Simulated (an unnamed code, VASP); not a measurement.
**FeS2 in VASP and in the unnamed code**

POSCAR

```
FeS2
1.0
    4.3860506645      0.0000000000      0.0000000000
    0.0000000000      5.3460047846      0.0000000000
    0.0000000000      0.0000000000      3.3451007998
Fe S
2 4
Direct
    0.5000000000      0.5000000000      0.5000000000
    0.0000000000      0.0000000000      0.0000000000
    0.2990463072      0.8778422783      0.5000000000
    0.7009536928      0.1221577217      0.5000000000
    0.2009536928      0.3778422783      0.0000000000
    0.7990463072      0.6221577217      0.0000000000
```

Contents of INCAR.step1:

```
SYSTEM = FeS2
ALGO     = Normal         ! electronic algorithm
EDIFF    = 1E-5           ! SCF threshold, eV
ENCUT    = 660            ! plane-wave cutoff, eV
GGA      = PE             ! functional
GGA_COMPAT= .False.      
ISMEAR   = 0              ! smearing method
LASPH    = .True.         ! aspherical terms in the spheres
LCHARG   = .False.        ! write CHGCAR
LREAL    = .False.        ! projectors in reciprocal space
LWAVE    = .True.         ! write WAVECAR
NBANDS   = 29             ! bands
NELM     = 120            ! most SCF steps
PREC     = Accurate       ! precision mode
SIGMA    = 0.01           ! smearing width, eV
```

Contents of INCAR.step2:

```
SYSTEM = FeS2
ALGO     = Normal         ! electronic algorithm
EDIFF    = 1E-6           ! SCF threshold, eV
ENCUT    = 660            ! plane-wave cutoff, eV
GGA_COMPAT= .False.      
ISIF     = 2              ! what is computed and relaxed
ISMEAR   = 0              ! smearing method
ISTART   = 1            
LASPH    = .True.         ! aspherical terms in the spheres
LCHARG   = .False.        ! write CHGCAR
LMIXTAU  = .True.       
LREAL    = .False.        ! projectors in reciprocal space
LWAVE    = .False.        ! write WAVECAR
METAGGA  = R2SCAN         ! meta-GGA
NBANDS   = 29             ! bands
NELM     = 120            ! most SCF steps
PREC     = Accurate       ! precision mode
SIGMA    = 0.01           ! smearing width, eV
```

Contents of KPOINTS:

```
k-points
0
Gamma
  6 4 6
  0 0 0
```

Input for the unnamed code:

```yaml
crystal:
  lattice:
    - [4.3860506645, 0.0, 0.0]
    - [0.0, 5.3460047846, 0.0]
    - [0.0, 0.0, 3.3451007998]
  atoms:
    - { symbol: Fe, position: [0.5, 0.5, 0.5] }
    - { symbol: Fe, position: [0.0, 0.0, 0.0] }
    - { symbol: S, position: [0.2990463072, 0.8778422783, 0.5] }
    - { symbol: S, position: [0.7009536928, 0.1221577217, 0.5] }
    - { symbol: S, position: [0.2009536928, 0.3778422783, 0.0] }
    - { symbol: S, position: [0.7990463072, 0.6221577217, 0.0] }
kpoints:
  mp_grid: { grid: [6, 4, 6] }
hamiltonian:
  xc: r2scan
scf:
  occupations: { method: fixed }
  n_extra_bands: 5
output:
  forces: true
  stress: true
  eigenvalues: true
```

Alike in both runs: task single point; functional r2SCAN; k mesh 6 × 4 × 6; no spin polarisation.

|  | VASP | unnamed code |
| --- | --- | --- |
| version | VASP 6.6.1 | unnamed code |
| potentials or method | VASP PAW PBE potentials, release 64 (Fe, S) | plane waves, PAW |
| plane-wave cutoff (eV) | 660 | 500 |
| occupations | gaussian, width 0.01 eV | fixed |
| valence electrons in the cell | 40 | 56 |

```csv
,VASP,unnamed code,unnamed code less VASP
gap on the k mesh at the Fermi level (eV),1.48,1.51,+0.030
pressure (GPa),5.1,5.1,-0.01
"traceless stress, the component that is largest in VASP (GPa)",-0.30,-0.11,+0.192
rms of the force components (eV/Å),0.035,0.014,-0.0213
```

VASP's potentials were made for PBE, not for r2SCAN. Atom by atom the forces differ by 0.035 eV/Å (rms over components). VASP's potentials hold 40 valence electrons a cell and the unnamed code's 56, so a difference there can come from the potentials and not from the codes.

Time and hardware:

- unnamed code: 11 s of wall time on 2 threads of an Arm Neoverse V1, started by `dft run input.yaml --threads 2 --pin off --max-ram 3686MiB --backend cpu --events-out ev --progress --plain --runs-dir out`.

Each run was timed once on a shared host, so it is rough. A run may also have computed things that aren't shown. The unnamed code was a development build. These times show the scale of the cost.
